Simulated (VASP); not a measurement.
# BaTiO3 (R3m) in VASP: single point with r2SCAN

Aim: the single point of BaTiO3 with r2SCAN.

All numbers are computed with VASP 6.6.1; they aren't measurements. Logs are shortened: lines on timing, memory, paths and dates and some standing lists are left out, and cuts for length are marked.

### Step 1. The cell of the first run

Symmetry: R3m, No. 160, trigonal system. Conventional cell: a = 5.731 Å, b = 5.731 Å, c = 7.077 Å, α = 90.00°, β = 90.00°, γ = 120.00°. Within 3.7 Å of Ba (site symmetry 3m) lie 12 O at 2.79 to 2.98 Å and 8 Ti at 3.43 to 3.65 Å. Ti (site symmetry 3m) has 6 O at 1.86 to 2.22 Å within 2.5 Å. O (site symmetry m) has 2 Ti at 1.86 to 2.22 Å within 2.5 Å.

### Step 2. Single point, r2SCAN (13.42 Å³/atom)

Input file POSCAR:

```
BaTiO3
1.0
    2.8654222699      1.6543523189      2.3590004853
   -2.8654222699      1.6543523189      2.3590004853
    0.0000000000     -3.3087046378      2.3590004853
Ba Ti O
1 1 3
Direct
   -0.0052092141     -0.0052092141     -0.0052092141
    0.4797143022      0.4797143022      0.4797143022
    0.5106916119      0.5106916119      0.0233116879
    0.0233116879      0.5106916119      0.5106916119
    0.5106916119      0.0233116879      0.5106916119
```

Input file INCAR.step1:

```
SYSTEM = BaTiO3
  PREC = Accurate
  ENCUT = 1480
  ISMEAR = 0
  SIGMA = 0.02
  LREAL = .FALSE.
  LASPH = .TRUE.
  NELM = 120
  NBANDS = 28
  GGA = PE
  ALGO = Normal
  EDIFF = 1E-5
  LWAVE = .TRUE.
  LCHARG = .FALSE.
  GGA_COMPAT = .FALSE.
```

Input file INCAR.step2:

```
SYSTEM = BaTiO3
  PREC = Accurate
  ENCUT = 1480
  EDIFF = 1E-6
  ISMEAR = 0
  SIGMA = 0.02
  LREAL = .FALSE.
  LASPH = .TRUE.
  NELM = 120
  ALGO = Normal
  ISIF = 2
  LWAVE = .FALSE.
  LCHARG = .FALSE.
  METAGGA = R2SCAN
  LMIXTAU = .TRUE.
  NBANDS = 28
  ISTART = 1
  GGA_COMPAT = .FALSE.
```

Input file KPOINTS:

```
Automatic mesh
0
G
  6 6 6
  0 0 0
```

Potentials or basis: VASP PAW PBE potentials, release 64 (Ba_sv, Ti_sv, O_h).

On the command line:

```bash
$ cat potpaw_PBE.64/Ba_sv/POTCAR potpaw_PBE.64/Ti_sv/POTCAR potpaw_PBE.64/O_h/POTCAR > POTCAR
$ cp INCAR.step1 INCAR
$ mpirun -np 1 vasp_std > vasp.out
$ cp INCAR.step2 INCAR
$ mpirun -np 1 vasp_std > vasp.out
```

OUTCAR:

```text
SYSTEM = BaTiO3
   PREC = Accurate
   ENCUT = 1480
   EDIFF = 1E-6
   ISMEAR = 0
   LREAL = .FALSE.
   LASPH = .TRUE.
   NELM = 120
   ISIF = 2
   METAGGA = R2SCAN
   ISTART = 1

 ion  position               nearest neighbor table
   1  0.995  0.995  0.995-   4 2.79   5 2.79   3 2.79   3 2.87   3 2.87   5 2.87   4 2.87   4 2.87
                             5 2.87   4 2.98   5 2.98   3 2.98   2 3.43   2 3.48   2 3.48   2 3.48
   2  0.480  0.480  0.480-   4 1.86   5 1.86   3 1.86   5 2.22   4 2.22   3 2.22   1 3.43   1 3.48
                             1 3.48   1 3.48   1 3.55   1 3.55   1 3.55   1 3.65
   3  0.511  0.511  0.023-   2 1.86   2 2.22   1 2.79   1 2.87   1 2.87   1 2.98
   4  0.023  0.511  0.511-   2 1.86   2 2.22   1 2.79   1 2.87   1 2.87   1 2.98
   5  0.511  0.023  0.511-   2 1.86   2 2.22   1 2.79   1 2.87   1 2.87   1 2.98

  LATTYP: Found a trigonal (rhomboedric) cell.
 ALAT       =     4.0635464399
 COS(alpha) =     0.0055182800

  Lattice vectors:

 A1 = (   2.8654222699,   1.6543523189,   2.3590004853)
 A2 = (  -2.8654222699,   1.6543523189,   2.3590004853)
 A3 = (   0.0000000000,  -3.3087046378,   2.3590004853)

Analysis of symmetry for initial positions (statically):
=====================================================================
 Subroutine PRICEL returns:
 Original cell was already a primitive cell.

 Routine SETGRP: Setting up the symmetry group for a
 trigonal (rhombohedral) supercell.

 Subroutine GETGRP returns: Found  6 space group operations
 (whereof  6 operations were pure point group operations)
 out of a pool of 12 trial point group operations.

The static configuration has the point symmetry C_3v.

Analysis of symmetry for dynamics (positions and initial velocities):
=====================================================================
 Subroutine PRICEL returns:
 Original cell was already a primitive cell.

 Routine SETGRP: Setting up the symmetry group for a
 trigonal (rhombohedral) supercell.

 Subroutine GETGRP returns: Found  6 space group operations
 (whereof  6 operations were pure point group operations)
 out of a pool of 12 trial point group operations.

The dynamic configuration has the point symmetry C_3v.

 Subroutine INISYM returns: Found  6 space group operations
 (whereof  6 operations are pure point group operations),
 and found     1 'primitive' translations

----------------------------------------------------------------------------------------
[... 100 lines left out ...]
   LREAL  =      F    real-space projection
   EDIFFG = 0.1E-04   stopping-criterion for IOM
   NSW    =      0    number of steps for IOM
   IBRION =     -1    ionic relax: 0-MD 1-quasi-New 2-CG
   NFREE  =      0    steps in history (QN), initial steepest desc. (CG)
   ISIF   =      2    stress and relaxation
   ISYM   =      2    0-nonsym 1-usesym 2-fastsym
   POTIM  = 0.5000    time-step for ionic-motion
   TEBEG  =    0.0;   TEEND  =   0.0 temperature during run
   PSTRESS=    0.0 pullay stress
   NELECT =      40.0000    total number of electrons
   NUPDOWN=      -1.0000    fix difference up-down
   EMIN   =  10.00;   EMAX   =-10.00  energy-range for DOS
   EFERMI =   0.00;   METHOD = LEGACY
   ISMEAR =     0;   SIGMA  =   0.02  broadening in eV -4-tet -1-fermi 0-gaus
   EFERMI_NEDOS =   21; number of points for ismear=-14 and -15
   IALGO  =     38    algorithm
   IMIX   =      4    mixing-type and parameters
     AMIX     =   0.40;   BMIX     =  1.00
     AMIX_MAG =   1.60;   BMIX_MAG =  1.00
  volume/ion in A,a.u.               =      13.42        90.56
  Fermi-wavevector in a.u.,A,eV,Ry     =   1.377832  2.603724 25.829577  1.898420
  Thomas-Fermi vector in A             =   2.502949
   LORBIT       =      0    0 simple, 1 ext, 2 COOP (PROOUT), +10 PAW based schemes
   METAGGA = R2SCAN    functional components
   LHFCALC =     F    Hartree Fock is set to
   AEXX    =    0.0000 exact exchange contribution
   IVDW    =     0    specifies the selected vdW correction
   LEPSILON=     F    determine dielectric tensor
   LRPA    =     F    only Hartree local field effects (RPA)
 non-spin polarized calculation
 Gauss-broadening in eV      SIGMA  =   0.02
  energy-cutoff  :     1480.00
  volume of cell :       67.10
 maximum number of plane-waves:      8700
 NGX is ok and might be reduce to    54

 number of electron      40.0000000 magnetization

 Free energy of the ion-electron system (eV)
  ---------------------------------------------------
  ext. energy  EPLUGINS =         0.00000000
  ---------------------------------------------------
  free energy    TOTEN  =       -74.31233916 eV

  energy without entropy =      -74.31233916  energy(sigma->0) =      -74.31233916

 E-fermi :   3.5179     XC(G=0): -11.6335

 val. band max:        3.4296946317   @ k =   0.5000   0.5000   0.5000
 cond. band min:       6.4721519769   @ k =   0.0000   0.0000   0.0000
 fundamental gap:      3.0424573453
 Fermi energy:         3.5178903577

 k-point     1 :       0.0000    0.0000    0.0000
  band No.  band energies     occupation
      1     -55.0381      2.00000
      2     -30.2443      2.00000
      3     -30.2435      2.00000
      4     -30.2435      2.00000
      5     -22.1296      2.00000
      6     -14.2259      2.00000
[... 733 lines left out ...]
     27      12.0096      0.00000
     28      12.5226      0.00000

 [... further k-points ...]

------------------------ aborting loop because EDIFF is reached ----------------------------------------

  FORCE on cell =-STRESS in cart. coord.  units (eV):
  Direction    XX          YY          ZZ          XY          YZ          ZX
  --------------------------------------------------------------------------------------
  -------------------------------------------------------------------------------------
  Total       -0.6150767     -0.6150767     -0.6732536      0.0000000     -0.0000000      0.0000000
  in kB      -14.6873672    -14.6873672    -16.0765689      0.0000000     -0.0000000      0.0000000
  external PRESSURE =     -15.1504345 kB  Pullay stress =       0.0000000 kB

 VOLUME and BASIS-vectors are now :
 -----------------------------------------------------------------------------
  energy-cutoff  :     1480.00
  volume of cell :       67.10
      direct lattice vectors                 reciprocal lattice vectors
     2.865422270  1.654352319  2.359000485     0.174494351  0.100744361  0.141302783
    -2.865422270  1.654352319  2.359000485    -0.174494351  0.100744361  0.141302783
     0.000000000 -3.308704638  2.359000485     0.000000000 -0.201488721  0.141302783

 POSITION                                       TOTAL-FORCE (eV/Angst)
 -----------------------------------------------------------------------------------
      0.00000      0.00000      7.04014         0.000000     -0.000000      0.039256
      0.00000      0.00000      3.39494         0.000000     -0.000000      0.149041
      0.00000      1.61260      2.46444         0.000000      0.066230     -0.062766
     -1.39655     -0.80630      2.46444        -0.057357     -0.033115     -0.062766
      1.39655     -0.80630      2.46444         0.057357     -0.033115     -0.062766
 -----------------------------------------------------------------------------------
    total drift:                               -0.000000      0.000000     -0.000685

  FREE ENERGIE OF THE ION-ELECTRON SYSTEM (eV)
  ---------------------------------------------------
  free  energy   TOTEN  =       -74.3123391644 eV

  energy  without entropy=      -74.3123391644  energy(sigma->0) =      -74.31233916
```

OSZICAR.step1:

```text
N       E                     dE             d eps       ncg     rms          rms(c)
DAV:   1     0.693484776755E+03    0.69348E+03   -0.37621E+04  1792   0.335E+03
DAV:   2     0.819620144609E+02   -0.61152E+03   -0.58520E+03  1852   0.670E+02
DAV:   3    -0.417164022126E+02   -0.12368E+03   -0.11629E+03  2816   0.218E+02
DAV:   4    -0.502002827248E+02   -0.84839E+01   -0.84471E+01  2404   0.554E+01
DAV:   5    -0.505586876273E+02   -0.35840E+00   -0.35807E+00  2836   0.110E+01    0.239E+01
DAV:   6    -0.402518607402E+02    0.10307E+02   -0.55387E+01  2800   0.680E+01    0.104E+01
DAV:   7    -0.402870978530E+02   -0.35237E-01   -0.13139E+01  2508   0.264E+01    0.741E+00
DAV:   8    -0.401060490656E+02    0.18105E+00   -0.72275E-01  2180   0.727E+00    0.423E+00
DAV:   9    -0.401172710149E+02   -0.11222E-01   -0.51886E-01  2712   0.698E+00    0.180E+00
DAV:  10    -0.400954458354E+02    0.21825E-01   -0.26689E-01  2380   0.497E+00    0.832E-01
DAV:  11    -0.400875570022E+02    0.78888E-02   -0.47161E-02  2412   0.137E+00    0.343E-01
DAV:  12    -0.400870209678E+02    0.53603E-03   -0.10300E-02  2304   0.994E-01    0.167E-01
DAV:  13    -0.400866632131E+02    0.35775E-03   -0.13397E-03  2228   0.395E-01    0.251E-02
DAV:  14    -0.400866815727E+02   -0.18360E-04   -0.13225E-04  2772   0.982E-02    0.157E-02
DAV:  15    -0.400866821294E+02   -0.55669E-06   -0.34293E-05  2052   0.536E-02
   1 F= -.40086682E+02 E0= -.40086682E+02  d E =-.620024E-79
```

It took 10 min on 1 thread of Intel Xeon 6975P-C (Granite Rapids), shared host; peak memory 0.62 GiB.

What came out:

- Free energy: -74.3123 eV
- Pressure: -1.5 GPa
- Largest force: 0.149 eV/Å
- Band gap on the k mesh: 3.04 eV (least direct gap 3.61 eV)

Forces in eV/Å, atoms in the order of the input:
```
Ba   0.000  0.000  0.039
Ti   0.000  0.000  0.149
O    0.000  0.066 -0.063
O   -0.057 -0.033 -0.063
O    0.057 -0.033 -0.063
```

Levels at points of the mesh, in eV from the valence-band top:
```
           k point  band 16  band 17  band 18  band 19  band 20  band 21  band 22  band 23  band 24  band 25
(0.00, 0.00, 0.00)    -1.39    -1.01    -0.70    -0.57    -0.57     3.04     3.04     3.21     4.88     4.88
(0.50, 0.00, 0.00)    -2.04    -1.61    -1.50    -1.07    -0.92     3.19     4.15     4.30     4.83     6.34
(0.50, 0.50, 0.00)    -2.58    -1.62    -0.93    -0.85    -0.09     4.23     4.26     4.57     5.30     7.96
(0.50, 0.50, 0.50)    -2.41    -2.34    -0.03    -0.03     0.00     4.58     4.82     4.82     7.01     7.01
```

Caveat: the PAW data sets were made with another functional, which shifts forces and pressure a little; spin-orbit coupling is left out, which moves the levels of the heavy elements. A k mesh can miss the band edges.
